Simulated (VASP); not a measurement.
A run of VASP 6.6.1 is set up as follows.

INCAR

```
PREC     = Accurate       # precision mode
ENCUT    = 600            # plane-wave cutoff, eV
EDIFF    = 1E-6           # SCF threshold, eV
ISMEAR   = 0              # smearing method
SIGMA    = 0.1            # smearing width, eV
LREAL    = False          # projectors in reciprocal space
LASPH    = True           # aspherical terms in the spheres
NELM     = 120            # most SCF steps
ALGO     = Normal         # electronic algorithm
ISIF     = 2              # what is computed and relaxed
LWAVE    = False          # write WAVECAR
LCHARG   = True           # write CHGCAR
GGA      = PE             # functional
LELF     = True           # ELF
LVHAR    = True         
NBANDS   = 10             # bands
GGA_COMPAT= False
```

Contents of KPOINTS:

```
regular mesh
0
Gamma
  8 8 8
```

The input POSCAR:

```
Re
1.0
   -1.5565106295      1.5565106295      1.5565106295
    1.5565106295     -1.5565106295      1.5565106295
    1.5565106295      1.5565106295     -1.5565106295
Re
1
Direct
    0.0000000000      0.0000000000      0.0000000000
```

Potentials or basis: VASP PAW PBE potentials, release 64 (Re).

The run is started by

```sh
$ cat potpaw_PBE.64/Re/POTCAR > POTCAR
$ mpirun -np 1 vasp_std > vasp.out
```

(1) Predict the pressure.

(2) What does it give for the band gap on the k mesh?

Results:

(1) -0.4 GPa.

(2) zero (an odd number of electrons rules out a gap without spin polarisation).

Caveat: spin-orbit coupling is left out, which moves the levels of the heavy elements.

Time and hardware: the PBE single point behind this needed 9.4 s on one MPI rank of Intel Xeon 8481C. The host was shared with other jobs, which can slow a run.
